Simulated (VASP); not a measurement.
A run of VASP 6.6.1 is set up as follows.

The input INCAR:

```
PREC = Accurate
ENCUT = 520
EDIFF = 1E-7
ISMEAR = 0
SIGMA = 0.01
LREAL = False
LASPH = True
NELM = 120
ALGO = Normal
ISIF = 2
LWAVE = False
LCHARG = False
GGA = PE
IBRION = 2
NSW = 80
EDIFFG = -0.003
GGA_COMPAT = False
NELMIN = 4
```

File KPOINTS:

```
regular mesh
0
Gamma
  4 4 4
```

The input POSCAR:

```
SiO2
1.0
    4.9158000000      0.0000000000      0.0000000000
   -2.4579000000      4.2572076799      0.0000000000
    0.0000000000      0.0000000000      5.4091000000
Si O
3 6
Direct
    0.5303000000      0.0000000000      0.3333333333
    0.0000000000      0.5303000000      0.6666666667
    0.4697000000      0.4697000000      0.0000000000
    0.1462000000      0.4142000000      0.8810000000
    0.5858000000      0.7320000000      0.2143333333
    0.2680000000      0.8538000000      0.5476666667
    0.4142000000      0.1462000000      0.1190000000
    0.7320000000      0.5858000000      0.7856666667
    0.8538000000      0.2680000000      0.4523333333
```

Potentials or basis: VASP PAW PBE potentials, release 64 (Si, O).

Run with:

```console
$ cat potpaw_PBE.64/Si/POTCAR potpaw_PBE.64/O/POTCAR > POTCAR
$ mpirun -np 1 vasp_std > vasp.out
```

(1) What does it give for the band gap on the k mesh?

(2) Predict the energy gained by relaxing.

## Answers

(1) 5.87 eV (least direct gap 6.12 eV).

(2) 6.1 meV/atom.

Run time: the PBE relaxation behind this (9 atoms in its input) took 7.9 min of wall time on one MPI rank of virtual AMD Turin. The host was shared with other jobs, which can slow a run.
